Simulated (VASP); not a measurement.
Mg16O17 (a cell with a defect), 33 atoms in the cell. The cell holds a defect, 33 atoms: a = 7.369 Å, b = 7.369 Å, c = 7.369 Å, α = 109.47°, β = 109.47°, γ = 109.47°. 

| Item | Value |
| --- | --- |
| Program | VASP 6.6.1 |
| Task | single point |
| Functional | PBE |
| Potentials or basis | VASP PAW PBE potentials, release 64 (Mg, O) |
| Cutoff | 520 eV |
| k mesh | 1 × 1 × 1 |
| Occupations | fermi-dirac, width 0.01 eV |
| Spin | no spin polarisation |
| Dipole correction | no |
| Charge | -2 |
| Further INCAR settings | LREAL = Auto; ALGO = Normal; EDIFF = 1e-06; NBANDS = 89; NELECT = 136.0 |

Potentials or basis: VASP PAW PBE potentials, release 64 (Mg, O).

Command:

```console
$ cat potpaw_PBE.64/Mg/POTCAR potpaw_PBE.64/O/POTCAR > POTCAR
$ mpirun -np 1 vasp_gam > vasp.out
```

Hardware: 1 thread of Intel Xeon 8481C, with other jobs on the host.

How long does it take, and how much memory?

Run time: 79 s on 1 thread of Intel Xeon 8481C, on a shared host, peak memory 0.39 GiB. Counts: scf iterations 16, k points 1.
